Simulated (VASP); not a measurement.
InAs, 4 atoms in the cell. The cell holds a slab with vacuum, 4 atoms: a = 4.335 Å, b = 4.335 Å, c = 18.839 Å, α = 90.00°, β = 90.00°, γ = 120.00°.  This cell differs from its parent crystal: layers slid over each other.

```yaml
Program: VASP 6.6.1
Task: single point
Functional: PBE
Dispersion: D3(BJ)
Potentials_or_basis: VASP PAW PBE potentials, release 64 (In_d, As)
Cutoff: 400 eV
k_mesh: 6 × 6 × 1
Occupations: gaussian, width 0.05 eV
Spin: no spin polarisation
Dipole_correction: yes
Further_INCAR_settings: ALGO = Normal; EDIFF = 1e-06; NBANDS = 26; NELMDL = -8
```

Potentials or basis: VASP PAW PBE potentials, release 64 (In_d, As).

Run with:

```sh
$ cat potpaw_PBE.64/In_d/POTCAR potpaw_PBE.64/As/POTCAR > POTCAR
$ mpirun -np 1 vasp_std > vasp.out
```

Hardware: 1 thread of Intel(R) Xeon(R) Processor (Emerald Rapids), on a shared host.

Question: How long does it take, and how much memory?

Answer: Wall time 2.2 min on 1 thread of Intel(R) Xeon(R) Processor (Emerald Rapids) (shared host), peak memory 0.33 GiB. Counts: scf iterations 26, k points 13.
